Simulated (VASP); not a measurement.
# Cs8In4Ag3Cl24 (a cell with a defect) in VASP: a series of runs, part 2 of 2

VASP 6.6.1.

### 3 Single point, PBE+D3(BJ)

INCAR

```
SYSTEM = Cs8In4Ag3Cl24
PREC     = Accurate       ! precision mode
ENCUT    = 400            ! plane-wave cutoff, eV
EDIFF    = 1E-6           ! SCF threshold, eV
ISMEAR   = -1             ! smearing method
SIGMA    = 0.05           ! smearing width, eV
LREAL    = Auto         
LASPH    = .True.         ! aspherical terms in the spheres
NELM     = 120            ! most SCF steps
ALGO     = Normal         ! electronic algorithm
ISIF     = 2              ! what is computed and relaxed
LWAVE    = .False.        ! write WAVECAR
LCHARG   = .True.         ! write CHGCAR
GGA      = PE             ! functional
IVDW     = 12             ! dispersion correction
LELF     = .True.         ! ELF
LVHAR    = .True.       
NBANDS   = 188            ! bands
NELECT   = 326.0        
GGA_COMPAT= .False.
```

KPOINTS

```
regular mesh
0
Gamma
  1 1 1
  0 0 0
```

POSCAR

```
Cs8In4Ag3Cl24
1.0
   10.6804000000      0.0000000000      0.0000000000
    0.0000000000     10.6804000000      0.0000000000
    0.0000000000      0.0000000000     10.6804000000
Cs In Ag Cl
8 4 3 24
Direct
    0.7341578967      0.7458522153      0.7432025018
    0.1681491330      0.2303939927      0.1909572675
    0.1997303472      0.2697464514      0.7190367402
    0.7418074229      0.7062188682      0.2111344144
    0.1696565672      0.7311336654      0.2396726714
    0.7317141680      0.2559173814      0.7441481592
    0.6939814988      0.2343264297      0.2569660312
    0.2414703569      0.7481274110      0.7883880754
   -0.0333227220      0.0103460545     -0.0575821130
    0.4711340399      0.4887457399     -0.0280420209
    0.4574454140      0.0171622786      0.4814051908
   -0.0035766451      0.5002715254      0.4625575821
    0.5003745178      0.5291936632      0.4632410771
   -0.0592768061      0.0084266507      0.4672390547
    0.4778566346     -0.0016291525     -0.0170686491
    0.2197670499      0.5014231677      0.4386539830
    0.4995037639      0.4996067563      0.2328189955
    0.7323227594      0.4543556421      0.4780438935
    0.4657222576      0.2390266282      0.4975281825
    0.4192352346      0.7640163290      0.4907400472
    0.4528669338      0.4963109996      0.7284465001
    0.6808359237     -0.0327141306      0.4457604584
   -0.0577974608     -0.0167503090      0.2272667690
    0.2244391596      0.0397363395      0.5041196959
   -0.0233043706      0.7273323097      0.4835212164
   -0.0338283210      0.2480431445      0.4828845362
   -0.0491554623     -0.0215347740      0.7059847946
    0.7010130707      0.4916950676     -0.0293621962
   -0.0087918056      0.4849443841      0.6986536085
    0.2435395678      0.4787929291     -0.0179206771
   -0.0514493839      0.2486610988     -0.0285288940
   -0.0501853863      0.7487547283     -0.0435189693
   -0.0355323771      0.4684562376      0.2222763192
    0.2162746714      0.0162166211     -0.0364124939
    0.4944852253      0.0064978840      0.7377626306
    0.7269577918     -0.0193719336     -0.0514400210
    0.4621830643      0.7460207483     -0.0011703682
    0.4960956518      0.2508145762     -0.0272274447
    0.4510879742      0.0087356279      0.2183906970
```

Potentials or basis: VASP PAW PBE potentials, release 64 (Cs_sv, In_d, Ag, Cl).

Launch:

```bash
$ cat potpaw_PBE.64/Cs_sv/POTCAR potpaw_PBE.64/In_d/POTCAR potpaw_PBE.64/Ag/POTCAR potpaw_PBE.64/Cl/POTCAR > POTCAR
$ mpirun -np 1 vasp_gam > vasp.out
```

Run time: 9.2 min. Hardware: 1 thread of Intel Xeon 8259CL, shared host; peak memory 0.72 GiB.

Results (log left out):

```
Free energy                : -128.8889 eV
Largest force              : 1.634 eV/Å
Dispersion energy per atom : -0.207 eV
```

Forces in eV/Å, atoms in the order of the input:
```
Cs  -0.366 -0.318 -0.388
Cs   0.406  0.028  0.472
Cs   0.375 -0.184  0.100
Cs  -0.123  0.250  0.029
Cs   0.433  0.344 -0.450
Cs  -0.201  0.039 -0.288
Cs   0.146  0.017 -0.327
Cs  -0.250 -0.034 -0.551
In  -0.222 -0.547  0.558
In   0.285  0.219  0.208
In  -0.436 -1.326  0.127
In  -1.234 -1.058  0.165
Ag  -0.076  0.118  0.498
Ag   0.125 -0.127 -0.195
Ag  -0.040 -0.018 -0.232
Cl   0.614 -0.385  0.076
Cl  -0.288 -0.158 -0.750
Cl   0.282  0.587  0.116
Cl   0.277  0.812 -0.068
Cl   0.078  0.437 -0.017
Cl   0.154  0.122  0.073
Cl   0.295 -0.066  0.180
Cl   0.210  0.061 -0.376
Cl   0.012 -0.441 -0.268
Cl  -0.336  0.485 -0.096
Cl   0.141  0.230 -0.164
Cl   0.262  0.239  0.220
Cl   0.152  0.256 -0.125
Cl  -0.164  0.330 -0.042
Cl  -0.262  0.080  0.203
Cl   0.133 -0.787 -0.179
Cl   0.651  0.739  0.273
Cl  -0.055  0.339  0.620
Cl  -0.973 -0.100 -0.117
Cl  -0.189 -0.141 -0.500
Cl   0.498  0.355  0.415
Cl   0.170 -0.593  0.031
Cl  -0.253  0.142  0.119
Cl  -0.232  0.058  0.649
```

Levels at points of the mesh, in eV from the Fermi level:
```
           k point  band 160  band 161  band 162  band 163  band 164  band 165  band 166  band 167
(0.00, 0.00, 0.00)     -1.04     -1.01     -0.71     -0.52      0.52      1.82      2.32      2.49
```

Caveat: the k points lie up to 0.59 Å⁻¹ apart; the cell carries a net charge on a neutralising background, which shifts energy and pressure; the cell is charged against a uniform background, so pressure and absolute levels hang on convention; the atoms stand as in a frame of molecular dynamics; spin-orbit coupling is left out, which moves the levels of the heavy elements.

### 4 Single point, PBE+D3(BJ)

INCAR

```
SYSTEM = Cs8In4Ag3Cl24
  ALGO = Normal
  EDIFF = 1E-6
  ENCUT = 400
  GGA = PE
  GGA_COMPAT = .False.
  ISIF = 2
  ISMEAR = -1
  IVDW = 12
  LASPH = .True.
  LCHARG = .True.
  LELF = .True.
  LREAL = Auto
  LVHAR = .True.
  LWAVE = .False.
  NBANDS = 188
  NELECT = 326.0
  NELM = 120
  PREC = Accurate
  SIGMA = 0.05
```

KPOINTS

```
k-points
0
Gamma
  1 1 1
  0 0 0
```

POSCAR

```
Cs8In4Ag3Cl24
1.0
   10.6804000000      0.0000000000      0.0000000000
    0.0000000000     10.6804000000      0.0000000000
    0.0000000000      0.0000000000     10.6804000000
Cs In Ag Cl
8 4 3 24
Direct
    0.7238773829      0.7615538744      0.7191959103
    0.2329126250      0.2431369612      0.2175105801
    0.2078667466      0.2523500992      0.6891034044
    0.7390453541      0.7718156623      0.2163683008
    0.2242799895      0.7232032508      0.2025766825
    0.7112374068      0.2656361185      0.7356559679
    0.7271075990      0.2116587394      0.2499906371
    0.1952361335      0.7410677503      0.7478652485
   -0.0423205123     -0.0052900640     -0.0214973222
    0.4729223625      0.4687090371     -0.0309258080
    0.4408449122      0.0137635295      0.4695236133
   -0.0373394255      0.5119939328      0.4515561215
    0.4678195573      0.5325362346      0.4753473653
   -0.0287816936     -0.0227706827      0.4617149170
    0.4656379911     -0.0299801506     -0.0408879817
    0.2274353020      0.4880996966      0.4617710947
    0.4826691884      0.4368188457      0.2082319014
    0.7157409835      0.5354293847      0.4385790794
    0.4744672484      0.2441762481      0.4775944721
    0.4262948953      0.7774989701      0.4331860230
    0.5090165162      0.5359630725      0.7339238231
    0.6953953035      0.0161885323      0.4747668627
   -0.0049249092     -0.0250177896      0.2283996854
    0.2103853788      0.0448204187      0.4810400360
   -0.0030897719      0.7330998839      0.4546271675
   -0.0506160818      0.2620501105      0.4980150556
   -0.0269933710     -0.0092037751      0.7042526497
    0.7001797685      0.4855810644      0.0018351373
   -0.0422081570      0.5228736751      0.6937099734
    0.2376690012      0.4674637654     -0.0624789334
   -0.0519549830      0.2164525673     -0.0166660425
   -0.0036890004      0.7666754054     -0.0236039849
   -0.0020411221      0.5023781881      0.2319669675
    0.2112186809      0.0141286843     -0.0013014494
    0.3800419460     -0.0097842777      0.7246357814
    0.7160405977     -0.0391183851     -0.0371615295
    0.4611999551      0.7287554773      0.0158889180
    0.4778566346      0.2301880079     -0.0818883188
    0.4550391371      0.0327983971      0.2320886858
```

Launch:

```bash
$ cat potpaw_PBE.64/Cs_sv/POTCAR potpaw_PBE.64/In_d/POTCAR potpaw_PBE.64/Ag/POTCAR potpaw_PBE.64/Cl/POTCAR > POTCAR
$ mpirun -np 1 vasp_gam > vasp.out
```

It took 9.2 min on 1 thread of Intel Xeon 8259CL, shared host; peak memory 0.72 GiB.

Results (log left out):

| Quantity | Value |
| --- | --- |
| Free energy | -128.9301 eV |
| Largest force | 1.938 eV/Å |
| Dispersion energy per atom | -0.208 eV |

Forces in eV/Å, atoms in the order of the input:
```
Cs   0.105 -0.081 -0.145
Cs  -0.345  0.241 -0.022
Cs  -0.083  0.418  0.547
Cs  -0.221 -0.324  0.073
Cs  -0.133  0.076  0.087
Cs   0.426  0.038 -0.322
Cs   0.034  0.514 -0.338
Cs   0.245 -0.155 -0.310
In   0.873 -0.493 -0.218
In  -0.119  0.176  0.129
In   0.410 -0.249  0.220
In  -0.072 -1.410  1.328
Ag  -0.062 -0.237 -0.056
Ag  -0.254  0.393  0.360
Ag  -0.286  0.089  0.028
Cl  -0.095  0.038  0.135
Cl  -0.458  0.178 -0.098
Cl   0.184 -0.090  0.091
Cl   0.016  0.275  0.348
Cl   0.315  0.202  0.418
Cl  -0.274 -0.194  0.018
Cl  -0.316 -0.678  0.432
Cl  -0.448  0.219 -0.367
Cl  -0.072 -0.329 -0.681
Cl   0.062  0.919  0.076
Cl  -0.093  0.584 -0.485
Cl  -0.183 -0.027  0.677
Cl   0.375  0.069 -0.327
Cl  -0.101 -0.122 -0.285
Cl   0.423  0.114  0.273
Cl  -0.174  0.473 -0.052
Cl  -0.535 -0.034  0.012
Cl  -0.256 -0.373 -0.734
Cl  -0.412 -0.139 -0.293
Cl   0.902 -0.211 -0.516
Cl   0.393  0.298  0.096
Cl   0.194 -0.193 -0.293
Cl  -0.209  0.322  0.368
Cl   0.244 -0.296 -0.174
```

Levels at points of the mesh, in eV from the Fermi level:
| k point | band 161 | band 162 | band 163 | band 164 | band 165 | band 166 |
| --- | --- | --- | --- | --- | --- | --- |
| (0.00, 0.00, 0.00) | -0.97 | -0.94 | -0.75 | 0.75 | 1.95 | 2.17 |

Caveat: the k points lie up to 0.59 Å⁻¹ apart; the cell carries a net charge on a neutralising background, which shifts energy and pressure; the cell is charged against a uniform background, so pressure and absolute levels hang on convention; the atoms stand as in a frame of molecular dynamics; spin-orbit coupling is left out, which moves the levels of the heavy elements.
